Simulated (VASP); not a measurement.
# Ni (Fm-3m) in VASP: further runs, part 2 of 2

VASP 6.6.1. The steps go on from the part before.

**5. Single point, PBE**

This run uses another cell than the first one, of 10.83 Å³/atom.

Input file INCAR:

```
PREC = Accurate
ENCUT = 520
EDIFF = 1E-6
ISMEAR = -1
SIGMA = 0.05
LREAL = False
LASPH = True
NELM = 80
ALGO = Normal
ISIF = 2
LWAVE = False
LCHARG = False
GGA = PE
NBANDS = 11
```

Input file KPOINTS:

```
Automatic mesh
0
Gamma
  21 21 21
```

Input file POSCAR:

```
Ni
1.0
    0.0000000000      1.7560872397      1.7560872397
    1.7560872397      0.0000000000      1.7560872397
    1.7560872397      1.7560872397      0.0000000000
Ni
1
Direct
    0.0000000000      0.0000000000      0.0000000000
```

Potentials or basis: VASP PAW PBE potentials, release 64 (Ni).

Started as:

```console
$ cat potpaw_PBE.64/Ni/POTCAR > POTCAR
$ mpirun -np 1 vasp_std > vasp.out
```

OUTCAR:

```text
PREC = Accurate
   ENCUT = 520
   EDIFF = 1E-6
   ISMEAR = -1
   LREAL = False
   LASPH = True
   NELM = 80
   ISIF = 2
   GGA = PE

 ion  position               nearest neighbor table
   1  0.000  0.000  0.000-

  LATTYP: Found a face centered cubic cell.
 ALAT       =     3.5121744794

  Lattice vectors:

 A1 = (   0.0000000000,   1.7560872397,   1.7560872397)
 A2 = (   1.7560872397,   0.0000000000,   1.7560872397)
 A3 = (   1.7560872397,   1.7560872397,   0.0000000000)

Analysis of symmetry for initial positions (statically):
=====================================================================
 Subroutine PRICEL returns:
 Original cell was already a primitive cell.

 Routine SETGRP: Setting up the symmetry group for a
 face centered cubic supercell.

 Subroutine GETGRP returns: Found 48 space group operations
 (whereof 48 operations were pure point group operations)
 out of a pool of 48 trial point group operations.

The static configuration has the point symmetry O_h .

Analysis of symmetry for dynamics (positions and initial velocities):
=====================================================================
 Subroutine PRICEL returns:
 Original cell was already a primitive cell.

 Routine SETGRP: Setting up the symmetry group for a
 face centered cubic supercell.

 Subroutine GETGRP returns: Found 48 space group operations
 (whereof 48 operations were pure point group operations)
 out of a pool of 48 trial point group operations.

The dynamic configuration has the point symmetry O_h .

 Subroutine INISYM returns: Found 48 space group operations
 (whereof 48 operations are pure point group operations),
 and found     1 'primitive' translations

----------------------------------------------------------------------------------------

                                     Primitive cell

  volume of cell :      10.8310

  direct lattice vectors                    reciprocal lattice vectors
     0.000000000  1.756087240  1.756087240    -0.284723896  0.284723896  0.284723896
     1.756087240  0.000000000  1.756087240     0.284723896 -0.284723896  0.284723896
     1.756087240  1.756087240  0.000000000     0.284723896  0.284723896 -0.284723896

  length of vectors
     2.483482391  2.483482391  2.483482391     0.493156253  0.493156253  0.493156253

  position of ions in fractional coordinates (direct lattice)
     0.000000000  0.000000000  0.000000000

  ion indices of the primitive-cell ions
   primitive index   ion index
                 1           1

----------------------------------------------------------------------------------------

 KPOINTS: Automatic mesh

Automatic generation of k-mesh.
 Grid dimensions read from file:
 generate k-points for:   21   21   21

 Generating k-lattice:

  Cartesian coordinates                     Fractional coordinates (reciprocal lattice)
    -0.013558281  0.013558281  0.013558281     0.047619048  0.000000000  0.000000000
     0.013558281 -0.013558281  0.013558281     0.000000000  0.047619048  0.000000000
     0.013558281  0.013558281 -0.013558281     0.000000000  0.000000000  0.047619048

  Length of vectors
     0.023483631  0.023483631  0.023483631

  Shift w.r.t. Gamma in fractional coordinates (k-lattice)
     0.000000000  0.000000000  0.000000000

 Subroutine IBZKPT returns following result:
 ===========================================

 Found    286 irreducible k-points:

 Following reciprocal coordinates:
            Coordinates               Weight
  0.000000  0.000000  0.000000      1.000000
  0.047619  0.000000  0.000000      8.000000
  0.095238  0.000000  0.000000      8.000000
  0.142857  0.000000  0.000000      8.000000
  0.190476  0.000000  0.000000      8.000000
  0.238095  0.000000  0.000000      8.000000
[... 16 lines left out ...]
 -0.428571  0.047619  0.000000     24.000000
 -0.380952  0.047619  0.000000     24.000000
 [... further k-points ...]
   k-points           NKPTS =    286   k-points in BZ     NKDIM =    286   number of bands    NBANDS=     11
   number of dos      NEDOS =    301   number of ions     NIONS =      1
   total plane-waves  NPLWV =   5832
   dimension x,y,z NGX =    18 NGY =   18 NGZ =   18
   dimension x,y,z NGXF=    36 NGYF=   36 NGZF=   36
   ions per type =               1
   NGX,Y,Z   is equivalent  to a cutoff of  12.05, 12.05, 12.05 a.u.
   NGXF,Y,Z  is equivalent  to a cutoff of  24.10, 24.10, 24.10 a.u.
 SYSTEM =  unknown system
   PREC   = accura    normal or accurate (medium, high low for compatibility)
   ISTART =      0    job   : 0-new  1-cont  2-samecut
   ICHARG =      2    charge: 1-file 2-atom 10-const
   ISPIN  =      1    spin polarized calculation?
   LNONCOLLINEAR =      F non collinear calculations
   LSORBIT =      F    spin-orbit coupling
   LASPH  =      T    aspherical Exc in radial PAW
   ENCUT  =  520.0 eV  38.22 Ry    6.18 a.u.   4.62  4.62  4.62*2*pi/ulx,y,z
   NELM   =     80;   NELMIN=  2; NELMDL= -5     # of ELM steps
   EDIFF  = 0.1E-05   stopping-criterion for ELM
   LREAL  =      F    real-space projection
   EDIFFG = 0.1E-04   stopping-criterion for IOM
   NSW    =      0    number of steps for IOM
   IBRION =     -1    ionic relax: 0-MD 1-quasi-New 2-CG
   NFREE  =      0    steps in history (QN), initial steepest desc. (CG)
   ISIF   =      2    stress and relaxation
   ISYM   =      2    0-nonsym 1-usesym 2-fastsym
   POTIM  = 0.5000    time-step for ionic-motion
   TEBEG  =    0.0;   TEEND  =   0.0 temperature during run
   PSTRESS=    0.0 pullay stress
   NELECT =      10.0000    total number of electrons
   NUPDOWN=      -1.0000    fix difference up-down
   EMIN   =  10.00;   EMAX   =-10.00  energy-range for DOS
   EFERMI =   0.00;   METHOD = LEGACY
   ISMEAR =    -1;   SIGMA  =   0.05  broadening in eV -4-tet -1-fermi 0-gaus
   EFERMI_NEDOS =   21; number of points for ismear=-14 and -15
   IALGO  =     38    algorithm
   IMIX   =      4    mixing-type and parameters
     AMIX     =   0.40;   BMIX     =  1.00
     AMIX_MAG =   1.60;   BMIX_MAG =  1.00
  volume/ion in A,a.u.               =      10.83        73.09
  Fermi-wavevector in a.u.,A,eV,Ry     =   1.594112  3.012434 34.575017  2.541192
  Thomas-Fermi vector in A             =   2.692237
   LORBIT       =      0    0 simple, 1 ext, 2 COOP (PROOUT), +10 PAW based schemes
   GGA     = PE    functional components
   LHFCALC =     F    Hartree Fock is set to
   AEXX    =    0.0000 exact exchange contribution
   IVDW    =     0    specifies the selected vdW correction
   LEPSILON=     F    determine dielectric tensor
   LRPA    =     F    only Hartree local field effects (RPA)
 non-spin polarized calculation
  energy-cutoff  :      520.00
  volume of cell :       10.83
 maximum number of plane-waves:       303
   NGX =  9   NGY =  9   NGZ =  9

 number of electron      10.0000013 magnetization

 Free energy of the ion-electron system (eV)
  ---------------------------------------------------
  ext. energy  EPLUGINS =         0.00000000
  ---------------------------------------------------
  free energy    TOTEN  =        -5.42779266 eV

  energy without entropy =       -5.39886130  energy(sigma->0) =       -5.41332698

 E-fermi :   9.2565     XC(G=0): -13.2801

 val. band max:        9.2563517778   @ k =  -0.3333   0.3810   0.1905
 cond. band min:       9.2565837222   @ k =   0.4286   0.3810   0.0000
 fundamental gap:      0.0002319444
 Fermi energy:         9.2565302613

 k-point     1 :       0.0000    0.0000    0.0000
  band No.  band energies     occupation
      1       0.3811      2.00000
      2       7.3944      2.00000
      3       7.3944      2.00000
      4       7.3944      2.00000
      5       8.4983      2.00000
      6       8.4983      2.00000
      7      33.1203      0.00000
      8      37.0890      0.00000
      9      37.0890      0.00000
     10      37.0890      0.00000
     11      40.1080      0.00000

 k-point     2 :       0.0476    0.0000    0.0000
  band No.  band energies     occupation
      1       0.4704      2.00000
      2       7.3695      2.00000
      3       7.4150      2.00000
      4       7.4150      2.00000
      5       8.4892      2.00000
      6       8.4892      2.00000
      7      32.8765      0.00000
      8      35.8117      0.00000
      9      36.8739      0.00000
     10      36.8739      0.00000
     11      40.4245      0.00000
[... 295 lines left out ...]
 k-point    24 :      -0.3810    0.0476    0.0000
  band No.  band energies     occupation
      1       4.5934      2.00000
      2       7.3819      2.00000
      3       7.4374      2.00000
      4       7.8015      2.00000
      5       9.0140      1.98449
      6       9.3601      0.22364
      7      17.5867      0.00000
      8      31.1766      0.00000
      9      33.3859      0.00000
     10      34.9985      0.00000
     11      37.3528      0.00000

 [... further k-points ...]
[... 5 lines left out ...]
  --------------------------------------------------------------------------------------
  -------------------------------------------------------------------------------------
  Total        0.0014384      0.0014384      0.0014384      0.0000000      0.0000000     -0.0000000
  in kB        0.2127768      0.2127768      0.2127768      0.0000000      0.0000000     -0.0000000
  external PRESSURE =       0.2127768 kB  Pullay stress =       0.0000000 kB

 VOLUME and BASIS-vectors are now :
 -----------------------------------------------------------------------------
  energy-cutoff  :      520.00
  volume of cell :       10.83
      direct lattice vectors                 reciprocal lattice vectors
     0.000000000  1.756087240  1.756087240    -0.284723896  0.284723896  0.284723896
     1.756087240  0.000000000  1.756087240     0.284723896 -0.284723896  0.284723896
     1.756087240  1.756087240  0.000000000     0.284723896  0.284723896 -0.284723896

 POSITION                                       TOTAL-FORCE (eV/Angst)
 -----------------------------------------------------------------------------------
      0.00000      0.00000      0.00000        -0.000000     -0.000000      0.000000
 -----------------------------------------------------------------------------------
    total drift:                                0.000000     -0.000000      0.000000

  FREE ENERGIE OF THE ION-ELECTRON SYSTEM (eV)
  ---------------------------------------------------
  free  energy   TOTEN  =        -5.4277926589 eV

  energy  without entropy=       -5.3988612953  energy(sigma->0) =       -5.41332698
```

OSZICAR:

```text
N       E                     dE             d eps       ncg     rms          rms(c)
DAV:   1     0.292082494789E+02    0.29208E+02   -0.49413E+03  6522   0.125E+03
DAV:   2    -0.554311122704E+01   -0.34751E+02   -0.32948E+02  6511   0.173E+02
DAV:   3    -0.646644621883E+01   -0.92333E+00   -0.91385E+00  7034   0.329E+01
DAV:   4    -0.647431681156E+01   -0.78706E-02   -0.78678E-02  7105   0.271E+00
DAV:   5    -0.647448921180E+01   -0.17240E-03   -0.17240E-03  7201   0.384E-01    0.975E+00
DAV:   6    -0.579045617349E+01    0.68403E+00   -0.15430E+01  7602   0.547E+01    0.590E+00
DAV:   7    -0.544624454693E+01    0.34421E+00   -0.27895E+00  7525   0.215E+01    0.171E+00
DAV:   8    -0.542961916956E+01    0.16625E-01   -0.24555E-02  8949   0.153E+00    0.485E-01
DAV:   9    -0.542777888624E+01    0.18403E-02   -0.23576E-03  9341   0.337E-01    0.764E-02
DAV:  10    -0.542779518956E+01   -0.16303E-04   -0.18816E-05  6676   0.435E-02    0.346E-02
DAV:  11    -0.542779261230E+01    0.25773E-05   -0.10925E-06  5387   0.154E-02    0.269E-03
DAV:  12    -0.542779265886E+01   -0.46566E-07   -0.63389E-08  3467   0.244E-03
   1 F= -.54277927E+01 E0= -.54133270E+01  d E =-.289314E-01
```

It took 24 s on 1 thread of AMD EPYC 7R43 (Zen 3), shared host; peak memory 0.11 GiB.

What came out:

```yaml
Free_energy: -5.4278 eV
Pressure: 0.0 GPa
Band_gap_on_the_k_mesh: zero (bands 5 and 6 overlap by 0.96 eV)
```

Caveat: the run has no spin polarisation.

**6. Relaxation of cell and atoms, PBE**

This run uses another cell than the first one, of 10.90 Å³/atom.

Input file INCAR:

```
SYSTEM = Ni
PREC = Accurate
ENCUT = 600
EDIFF = 1E-6
ISMEAR = -1
SIGMA = 0.05
LREAL = .FALSE.
LASPH = .TRUE.
NELM = 100
ALGO = Normal
ISIF = 3
LWAVE = .FALSE.
LCHARG = .FALSE.
GGA = PE
IBRION = 2
NSW = 60
EDIFFG = -0.005
```

Input file KPOINTS:

```
Automatic mesh
0
G
  21 21 21
  0 0 0
```

Input file POSCAR:

```
Ni
1.0
    0.0000000000      1.7597012234      1.7597012234
    1.7597012234      0.0000000000      1.7597012234
    1.7597012234      1.7597012234      0.0000000000
Ni
1
Direct
    0.0000000000      0.0000000000      0.0000000000
```

Potentials or basis: VASP PAW PBE potentials, release 64 (Ni).

Started as:

```console
$ cat potpaw_PBE.64/Ni/POTCAR > POTCAR
$ mpirun -np 1 vasp_std > vasp.out
```

Wall time 45 s (1 thread of AMD EPYC 7R43 (Zen 3), shared host); peak memory 0.13 GiB.

Results (log left out):

```
Free energy                           : -5.4275 eV
Relaxed volume                        : 10.82 Å³/atom
Relaxed cell                          : a = 2.483 Å, b = 2.483 Å, c = 2.483 Å, α = 60.00°, β = 60.00°, γ = 60.00°
Space group after relaxing (to 0.1 Å) : Fm-3m (No. 225)
Energy gained by relaxing             : 0.3 meV/atom
Ionic steps                           : 3
Pressure after relaxing               : 0.0 GPa
Band gap on the k mesh                : zero (bands 5 and 6 overlap by 0.96 eV)
```

Step by step:
```
step  energy change (eV)  largest force (eV/Å)  pressure (GPa)  volume (Å³)
   1              0.0000                0.0000           -1.27        10.90
   2             -0.0001                0.0000            1.18        10.76
   3             -0.0003                0.0000            0.03        10.82
```

Final structure:
```
CELL_PARAMETERS angstrom
0.00000 1.75573 1.75573
1.75573 0.00000 1.75573
1.75573 1.75573 0.00000
ATOMIC_POSITIONS crystal
Ni 0.00000 0.00000 0.00000
```

Levels at points of the mesh, in eV from the Fermi level:
| k point | band 2 | band 3 | band 4 | band 5 | band 6 | band 7 | band 8 | band 9 |
| --- | --- | --- | --- | --- | --- | --- | --- | --- |
| (0.00, 0.00, 0.00) | -1.86 | -1.86 | -1.86 | -0.76 | -0.76 | 23.87 | 27.84 | 27.84 |

Caveat: the run has no spin polarisation. Spin polarisation is off, so any magnetic state and its effect on volume and gap are missing.

**7. Summary**

| task | cell | cutoff (eV) | gap on the mesh (eV) | pressure (GPa) |
| --- | --- | --- | --- | --- |
| single point | a = 2.184 Å, angles 60.0°, 1 atom | 600 | none | 196.0 |
| single point | a = 2.483 Å, angles 60.0°, 1 atom | 600 | none | -0.1 |
| single point | a = 2.415 Å, angles 60.0°, 1 atom | 520 | none | 20.4 |
| single point | a = 2.483 Å, angles 60.0°, 1 atom | 520 | none | 0.0 |
| relaxation of cell and atoms | relaxed from a = 2.489 Å, angles 60.0°, 1 atom | 600 | none | 0.0 |

Alike in all rows: level PBE; potentials or basis VASP PAW PBE potentials, release 64 (Ni); no spin polarisation; k mesh 21 × 21 × 21; smearing fermi-dirac 0.05 eV.

Caveats: the run has no spin polarisation; the cell stands under pressure (at least some runs).

Absolute energies hang on the potentials; compare differences alone.
